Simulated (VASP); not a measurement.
Here is a VASP 6.6.1 calculation.

File INCAR:

```
SYSTEM = I
PREC = Accurate
ENCUT = 500
EDIFF = 1E-6
ISMEAR = -1
SIGMA = 0.1
LREAL = .False.
LASPH = .True.
NELM = 120
ALGO = Normal
ISIF = 2
LWAVE = .False.
LCHARG = .False.
GGA = PE
NBANDS = 14
GGA_COMPAT = .False.
```

The input KPOINTS:

```
regular mesh
0
Gamma
  12 12 7
  0 0 0
```

File POSCAR:

```
I
1.0
    4.2768053177      0.0000000000      0.0000000000
   -2.1384026588      3.7038220521      0.0000000000
    0.0000000000      0.0000000000      4.9025071113
I
2
Direct
    0.3333333333      0.6666666667      0.2500000000
    0.6666666667      0.3333333333      0.7500000000
```

Potentials or basis: VASP PAW PBE potentials, release 64 (I).

Launch:

```sh
$ cat potpaw_PBE.64/I/POTCAR > POTCAR
$ mpirun -np 1 vasp_std > vasp.out
```

Q: Predict the pressure.

A: 0.0 GPa.

Q: Predict the band gap on the k mesh.

A: Zero (bands 7 and 8 overlap by 1.58 eV).

Caveat: spin-orbit coupling is left out, which moves the levels of the heavy elements.

Timing: a run of the PBE single point behind this (2 atoms in its input) took 27 s (wall time) on one MPI rank of Intel Xeon 8481C. The host was shared with other jobs.
